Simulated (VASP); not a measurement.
# Ho3N (P6_3/mcm) in VASP: single point with PBE

Aim: the single point of Ho3N with PBE.

All numbers are computed with VASP 6.6.1; they aren't measurements. Logs are shortened: lines on timing, memory, paths and dates and some standing lists are left out, and cuts for length are marked.

### 1 The cell of the first run

The structure is hexagonal, space group P6_3/mcm (No. 193). The conventional cell has a = 6.168 Å, b = 6.168 Å, c = 5.861 Å, α = 90.00°, β = 90.00°, γ = 120.00°. Within 3.3 Å of Ho (site symmetry m2m) lie 2 N at 2.39 Å and 2 Ho at 3.26 Å. Within 3.2 Å of N (site symmetry -3m) lie 6 Ho at 2.39 Å and 2 N at 2.93 Å.

### 2 Single point, PBE

File INCAR:

```
PREC = Accurate
ENCUT = 600
EDIFF = 1E-6
ISMEAR = 0
SIGMA = 0.2
LREAL = False
LASPH = True
NELM = 200
ALGO = Normal
ISIF = 2
LWAVE = False
LCHARG = True
GGA = PE
LELF = True
LVHAR = True
NBANDS = 42
GGA_COMPAT = False
LMAXMIX = 6
```

File KPOINTS:

```
regular mesh
0
Gamma
  4 6 6
```

File POSCAR:

```
Ho3N
1.0
    0.0000000000      0.0000000000      5.8605450271
    6.1677178138      0.0000000000      0.0000000000
   -3.0838589069      5.3414003101      0.0000000000
Ho N
6 2
Direct
    0.7500000000      0.0000000000      0.6946190327
    0.2500000000      1.0000000000      0.3053809673
    0.2500000000      0.6946190327      0.6946190327
    0.7500000000      0.6946190327      0.0000000000
    0.7500000000      0.3053809673      0.3053809673
    0.2500000000      0.3053809673      0.0000000000
    0.5000000000      0.0000000000      0.0000000000
    0.0000000000      0.0000000000      0.0000000000
```

Potentials or basis: VASP PAW PBE potentials, release 64 (Ho_3, N), 4f in core.

On the command line:

```
> cat potpaw_PBE.64/Ho_3/POTCAR potpaw_PBE.64/N/POTCAR > POTCAR
> mpirun -np 1 vasp_std > vasp.out
```

OUTCAR:

```text
PREC = Accurate
   ENCUT = 600
   EDIFF = 1E-6
   ISMEAR = 0
   LREAL = False
   LASPH = True
   NELM = 200
   ISIF = 2
   GGA = PE

 ion  position               nearest neighbor table
   1  0.750  0.000  0.695-   7 2.39   8 2.39   5 3.26   4 3.26   6 3.48   6 3.48   3 3.48   3 3.48
                             4 3.72   5 3.72   5 3.72   4 3.72   2 3.79   2 3.79
   2  0.250  0.000  0.305-   7 2.39   8 2.39   3 3.26   6 3.26   4 3.48   4 3.48   5 3.48   5 3.48
                             6 3.72   3 3.72   3 3.72   6 3.72   1 3.79   1 3.79
   3  0.250  0.695  0.695-   7 2.39   8 2.39   2 3.26   6 3.26   4 3.48   4 3.48   1 3.48   1 3.48
                             6 3.72   2 3.72   2 3.72   6 3.72   5 3.79   5 3.79
   4  0.750  0.695  0.000-   7 2.39   8 2.39   5 3.26   1 3.26   2 3.48   3 3.48   2 3.48   3 3.48
                             1 3.72   5 3.72   1 3.72   5 3.72   6 3.79   6 3.79
   5  0.750  0.305  0.305-   7 2.39   8 2.39   1 3.26   4 3.26   6 3.48   6 3.48   2 3.48   2 3.48
                             4 3.72   1 3.72   1 3.72   4 3.72   3 3.79   3 3.79
   6  0.250  0.305  0.000-   7 2.39   8 2.39   2 3.26   3 3.26   5 3.48   1 3.48   1 3.48   5 3.48
                             2 3.72   3 3.72   2 3.72   3 3.72   4 3.79   4 3.79
   7  0.500  0.000  0.000-   1 2.39   2 2.39   3 2.39   5 2.39   4 2.39   6 2.39
   8  0.000  0.000  0.000-   1 2.39   2 2.39   3 2.39   5 2.39   4 2.39   6 2.39

  LATTYP: Found a hexagonal cell.
 ALAT       =     6.1677178138
 C/A-ratio  =     0.9501966860

  Lattice vectors:

 A1 = (   6.1677178138,   0.0000000000,   0.0000000000)
 A2 = (  -3.0838589069,   5.3414003101,   0.0000000000)
 A3 = (   0.0000000000,   0.0000000000,   5.8605450271)

Analysis of symmetry for initial positions (statically):
=====================================================================
 Subroutine PRICEL returns:
 Original cell was already a primitive cell.

 Routine SETGRP: Setting up the symmetry group for a
 hexagonal supercell.

 Subroutine GETGRP returns: Found 24 space group operations
 (whereof 12 operations were pure point group operations)
 out of a pool of 24 trial point group operations.

The static configuration has the point symmetry D_3d.
 The point group associated with its full space group is D_6h.

Analysis of symmetry for dynamics (positions and initial velocities):
=====================================================================
 Subroutine PRICEL returns:
 Original cell was already a primitive cell.

 Routine SETGRP: Setting up the symmetry group for a
 hexagonal supercell.

 Subroutine GETGRP returns: Found 24 space group operations
 (whereof 12 operations were pure point group operations)
 out of a pool of 24 trial point group operations.

The dynamic configuration has the point symmetry D_3d.
 The point group associated with its full space group is D_6h.

 Subroutine INISYM returns: Found 24 space group operations
 (whereof 12 operations are pure point group operations),
 and found     1 'primitive' translations

----------------------------------------------------------------------------------------

                                     Primitive cell

  volume of cell :     193.0713

  direct lattice vectors                    reciprocal lattice vectors
     0.000000000  0.000000000  5.860545027     0.000000000  0.000000000  0.170632594
     6.167717814  0.000000000  0.000000000     0.162134525  0.093608412  0.000000000
    -3.083858907  5.341400310  0.000000000     0.000000000  0.187216824  0.000000000

  length of vectors
     5.860545027  6.167717814  6.167717814     0.170632594  0.187216824  0.187216824

  position of ions in fractional coordinates (direct lattice)
     0.750000000  0.000000000  0.694619033
     0.250000000  0.000000000  0.305380967
     0.250000000  0.694619033  0.694619033
     0.750000000  0.694619033  0.000000000
     0.750000000  0.305380967  0.305380967
     0.250000000  0.305380967  0.000000000
     0.500000000  0.000000000  0.000000000
     0.000000000  0.000000000  0.000000000

  ion indices of the primitive-cell ions
   primitive index   ion index
                 1           1
                 2           2
                 3           3
                 4           4
                 5           5
                 6           6
                 7           7
                 8           8

----------------------------------------------------------------------------------------

 KPOINTS: regular mesh

Automatic generation of k-mesh.
 Grid dimensions read from file:
 generate k-points for:    4    6    6

 Generating k-lattice:

  Cartesian coordinates                     Fractional coordinates (reciprocal lattice)
     0.000000000  0.000000000  0.042658148     0.250000000  0.000000000  0.000000000
     0.027022421  0.015601402  0.000000000     0.000000000  0.166666667  0.000000000
     0.000000000  0.031202804  0.000000000     0.000000000  0.000000000  0.166666667

  Length of vectors
     0.042658148  0.031202804  0.031202804

  Shift w.r.t. Gamma in fractional coordinates (k-lattice)
     0.000000000  0.000000000  0.000000000

 Subroutine IBZKPT returns following result:
 ===========================================

 Found     21 irreducible k-points:

 Following reciprocal coordinates:
            Coordinates               Weight
  0.000000  0.000000  0.000000      1.000000
  0.250000  0.000000  0.000000      2.000000
  0.500000  0.000000  0.000000      1.000000
  0.000000  0.166667  0.000000      6.000000
  0.250000  0.166667  0.000000     12.000000
  0.500000  0.166667  0.000000      6.000000
[... 13 lines left out ...]
  0.250000  0.333333  0.333333      4.000000
  0.500000  0.333333  0.333333      2.000000
   k-points           NKPTS =     21   k-points in BZ     NKDIM =     21   number of bands    NBANDS=     42
   number of dos      NEDOS =    301   number of ions     NIONS =      8
   total plane-waves  NPLWV = 120000
   dimension x,y,z NGX =    48 NGY =   50 NGZ =   50
   dimension x,y,z NGXF=    96 NGYF=  100 NGZF=  100
   ions per type =               6   2
   NGX,Y,Z   is equivalent  to a cutoff of  13.62, 13.48, 13.48 a.u.
   NGXF,Y,Z  is equivalent  to a cutoff of  27.23, 26.95, 26.95 a.u.
 SYSTEM =  unknown system
   PREC   = accura    normal or accurate (medium, high low for compatibility)
   ISTART =      0    job   : 0-new  1-cont  2-samecut
   ICHARG =      2    charge: 1-file 2-atom 10-const
   ISPIN  =      1    spin polarized calculation?
   LNONCOLLINEAR =      F non collinear calculations
   LSORBIT =      F    spin-orbit coupling
   LASPH  =      T    aspherical Exc in radial PAW
   ENCUT  =  600.0 eV  44.10 Ry    6.64 a.u.  11.70 12.32 12.32*2*pi/ulx,y,z
   NELM   =    200;   NELMIN=  2; NELMDL= -5     # of ELM steps
   EDIFF  = 0.1E-05   stopping-criterion for ELM
   LREAL  =      F    real-space projection
   EDIFFG = 0.1E-04   stopping-criterion for IOM
   NSW    =      0    number of steps for IOM
   IBRION =     -1    ionic relax: 0-MD 1-quasi-New 2-CG
   NFREE  =      0    steps in history (QN), initial steepest desc. (CG)
   ISIF   =      2    stress and relaxation
   ISYM   =      2    0-nonsym 1-usesym 2-fastsym
   POTIM  = 0.5000    time-step for ionic-motion
   TEBEG  =    0.0;   TEEND  =   0.0 temperature during run
   PSTRESS=    0.0 pullay stress
   NELECT =      64.0000    total number of electrons
   NUPDOWN=      -1.0000    fix difference up-down
   EMIN   =  10.00;   EMAX   =-10.00  energy-range for DOS
   EFERMI =   0.00;   METHOD = LEGACY
   ISMEAR =     0;   SIGMA  =   0.20  broadening in eV -4-tet -1-fermi 0-gaus
   EFERMI_NEDOS =   21; number of points for ismear=-14 and -15
   IALGO  =     38    algorithm
   IMIX   =      4    mixing-type and parameters
     AMIX     =   0.40;   BMIX     =  1.00
     AMIX_MAG =   1.60;   BMIX_MAG =  1.00
  volume/ion in A,a.u.               =      24.13       162.86
  Fermi-wavevector in a.u.,A,eV,Ry     =   1.132997  2.141055 17.465572  1.283683
  Thomas-Fermi vector in A             =   2.269700
   LORBIT       =      0    0 simple, 1 ext, 2 COOP (PROOUT), +10 PAW based schemes
   GGA     = PE    functional components
   LHFCALC =     F    Hartree Fock is set to
   AEXX    =    0.0000 exact exchange contribution
   IVDW    =     0    specifies the selected vdW correction
   LEPSILON=     F    determine dielectric tensor
   LRPA    =     F    only Hartree local field effects (RPA)
 non-spin polarized calculation
 Gauss-broadening in eV      SIGMA  =   0.20
  energy-cutoff  :      600.00
  volume of cell :      193.07
 maximum number of plane-waves:      6492
 NGX is ok and might be reduce to    48

 number of electron      63.9999999 magnetization

 Free energy of the ion-electron system (eV)
  ---------------------------------------------------
  ext. energy  EPLUGINS =         0.00000000
  ---------------------------------------------------
  free energy    TOTEN  =       -49.73846347 eV

  energy without entropy =      -49.53311100  energy(sigma->0) =      -49.63578724

 E-fermi :   3.2391     XC(G=0): -10.1078

 val. band max:        3.2291248617   @ k =   0.2500   0.3333   0.1667
 cond. band min:       3.2475592715   @ k =   0.0000   0.3333   0.0000
 fundamental gap:      0.0184344098
 Fermi energy:         3.2390631554

 k-point     1 :       0.0000    0.0000    0.0000
  band No.  band energies     occupation
      1     -21.0452      2.00000
      2     -21.0081      2.00000
      3     -20.7115      2.00000
      4     -20.6468      2.00000
      5     -20.6468      2.00000
      6     -20.6397      2.00000
[... 34 lines left out ...]
     41       5.8729      0.00000
     42       6.7123      0.00000

 k-point     2 :       0.2500    0.0000    0.0000
  band No.  band energies     occupation
      1     -21.0118      2.00000
      2     -20.9520      2.00000
      3     -20.7323      2.00000
      4     -20.7323      2.00000
      5     -20.7163      2.00000
      6     -20.7030      2.00000
[... 844 lines left out ...]
     41       5.5474      0.00000
     42       5.8374      0.00000

 k-point    21 :       0.5000    0.3333    0.3333
  band No.  band energies     occupation
      1     -20.9891      2.00000
      2     -20.9891      2.00000
      3     -20.7408      2.00000
      4     -20.7408      2.00000
      5     -20.7408      2.00000
      6     -20.7408      2.00000
[... 34 lines left out ...]
     41       5.2715      0.00000
     42       5.2715      0.00000

------------------------ aborting loop because EDIFF is reached ----------------------------------------

  FORCE on cell =-STRESS in cart. coord.  units (eV):
  Direction    XX          YY          ZZ          XY          YZ          ZX
  --------------------------------------------------------------------------------------
  -------------------------------------------------------------------------------------
  Total        0.6948960      0.6948960      0.8137511      0.0000000      0.0000000      0.0000000
  in kB        5.7665059      5.7665059      6.7528100      0.0000000      0.0000000      0.0000000
  external PRESSURE =       6.0952739 kB  Pullay stress =       0.0000000 kB

 VOLUME and BASIS-vectors are now :
 -----------------------------------------------------------------------------
  energy-cutoff  :      600.00
  volume of cell :      193.07
      direct lattice vectors                 reciprocal lattice vectors
     0.000000000  0.000000000  5.860545027     0.000000000  0.000000000  0.170632594
     6.167717814  0.000000000  0.000000000     0.162134525  0.093608412  0.000000000
    -3.083858907  5.341400310  0.000000000     0.000000000  0.187216824  0.000000000

 POSITION                                       TOTAL-FORCE (eV/Angst)
 -----------------------------------------------------------------------------------
     -2.14211      3.71024      4.39541         0.023370     -0.040478     -0.000000
     -0.94175      1.63116      1.46514        -0.023370      0.040478      0.000000
      2.14211      3.71024      1.46514        -0.023370     -0.040478      0.000000
      4.28421      0.00000      4.39541        -0.046741      0.000000     -0.000000
      0.94175      1.63116      4.39541         0.023370      0.040478      0.000000
      1.88350      0.00000      1.46514         0.046741      0.000000     -0.000000
      0.00000      0.00000      2.93027        -0.000000      0.000000      0.000000
      0.00000      0.00000      0.00000        -0.000000      0.000000      0.000000
 -----------------------------------------------------------------------------------
    total drift:                               -0.000000     -0.000000      0.000000

  FREE ENERGIE OF THE ION-ELECTRON SYSTEM (eV)
  ---------------------------------------------------
  free  energy   TOTEN  =       -49.7384634697 eV

  energy  without entropy=      -49.5331110011  energy(sigma->0) =      -49.63578724
```

It took 2.8 min on 1 thread of Intel Xeon Platinum 8488C (Sapphire Rapids), shared host; peak memory 0.42 GiB.

Results:

```yaml
Free_energy: -49.7385 eV
Pressure: 0.6 GPa
Largest_force: 0.047 eV/Å
Band_gap_on_the_k_mesh: zero (bands 32 and 33 overlap by 0.71 eV)
```

Forces on the atoms (eV/Å):
```
Ho   0.023 -0.040  0.000
Ho  -0.023  0.040  0.000
Ho  -0.023 -0.040  0.000
Ho  -0.047  0.000  0.000
Ho   0.023  0.040  0.000
Ho   0.047  0.000  0.000
N    0.000  0.000  0.000
N    0.000  0.000  0.000
```

Stress tensor (GPa, compression positive):
```
0.58 0.00 0.00
0.00 0.58 0.00
0.00 0.00 0.68
```

Levels at points of the mesh, in eV from the Fermi level:
| k point | band 29 | band 30 | band 31 | band 32 | band 33 | band 34 | band 35 | band 36 |
| --- | --- | --- | --- | --- | --- | --- | --- | --- |
| (0.00, 0.00, 0.00) | -0.39 | -0.39 | -0.14 | 0.02 | 0.31 | 0.71 | 0.71 | 0.90 |
| (0.50, 0.00, 0.00) | 0.10 | 0.10 | 0.40 | 0.40 | 0.40 | 0.40 | 1.26 | 1.26 |
| (0.00, 0.50, 0.00) | -0.54 | -0.50 | -0.44 | -0.44 | -0.09 | 0.02 | 0.73 | 1.64 |
| (0.50, 0.50, 0.00) | -1.01 | -1.01 | 0.13 | 0.13 | 0.47 | 0.47 | 0.54 | 0.54 |

Caveat: spin-orbit coupling is left out, which moves the levels of the heavy elements; the 4f electrons are frozen in the core, so they carry no moment and show no levels; the run has no spin polarisation.
